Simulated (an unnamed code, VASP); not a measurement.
One calculation of MgSi, two programs

Contents of INCAR:

```
ALGO = Normal ; EDIFF = 1E-6
ENCUT = 520 ; GGA = PS
ISIF = 2 ; ISMEAR = -1
LASPH = True ; LCHARG = True
LELF = True ; LREAL = False
LVHAR = True ; LWAVE = False
NBANDS = 14 ; NELM = 80
PREC = Accurate ; SIGMA = 0.05
```

The input KPOINTS:

```
k-points
0
Gamma
  9 9 6
```

The input POSCAR:

```
MgSi
1.0
    1.5319805010     -5.5324354883      0.0000000000
    1.5319805010      5.5324354883      0.0000000000
    0.0000000000      0.0000000000      4.4253011404
Si Mg
2 2
Direct
    0.5706380000      0.4293620000      0.7500000000
    0.4293620000      0.5706380000      0.2500000000
    0.1683810000      0.8316190000      0.2500000000
    0.8316190000      0.1683810000      0.7500000000
```

The input input.yaml:

```yaml
crystal:
  lattice:
    - [1.531980501, -5.5324354883, 0.0]
    - [1.531980501, 5.5324354883, 0.0]
    - [0.0, 0.0, 4.4253011404]
  atoms:
    - { symbol: Si, position: [0.570638, 0.429362, 0.75] }
    - { symbol: Si, position: [0.429362, 0.570638, 0.25] }
    - { symbol: Mg, position: [0.168381, 0.831619, 0.25] }
    - { symbol: Mg, position: [0.831619, 0.168381, 0.75] }
kpoints:
  mp_grid: { grid: [9, 9, 6] }
scf:
  occupations: { method: fermi_dirac, width: 0.05 }
hamiltonian:
  xc: pbesol
  pseudopotentials: { kind: all_electron, lapw: { basis_error: 0.001 } }
output:
  forces: true
  stress: true
  eigenvalues: true
```

Change from the starting cell: volume scaled by 1.06.

Alike in both runs: task single point; functional PBEsol; k mesh 9 × 9 × 6; occupations fermi-dirac, width 0.05 eV; no spin polarisation.

|  | VASP | unnamed code |
| --- | --- | --- |
| version | VASP 6.6.1 | unnamed code |
| potentials or method | VASP PAW PBE potentials, release 64 (Si, Mg), cutoff 520 eV | all-electron LAPW, scalar-relativistic |

The unnamed code gave:

| Quantity | Value |
| --- | --- |
| gap on the k mesh at the Fermi level (eV) | none |
| pressure (GPa) | -4.4 |
| traceless stress, the component that is largest in VASP (GPa) | 0.27 |
| rms of the force components (eV/Å) | 0.105 |

**Question.** Which values does VASP return?

**Answer.** gap on the k mesh at the Fermi level (eV): none; pressure (GPa): -4.5; traceless stress, the component that is largest in VASP (GPa): 0.28; rms of the force components (eV/Å): 0.105.

VASP's potentials were made for PBE, not for PBEsol. Atom by atom the forces differ by 0.001 eV/Å (rms over components). A gap of «none» marks a metal or a gap that the smearing closes. The unnamed code ran all-electron here, and VASP with PAW potentials.

Run times:

- unnamed code: 13 s of wall time on 2 threads of an Arm Neoverse V2, started by `dft run input.yaml --threads 2 --pin off --max-ram 8192MiB --backend cpu --events-out ev --progress --plain --runs-dir out`.

Each time is that of a single run on a host shared with other jobs, which can slow it. A run may also have computed things that aren't shown. The unnamed code was a development build. These times show the scale of the cost.
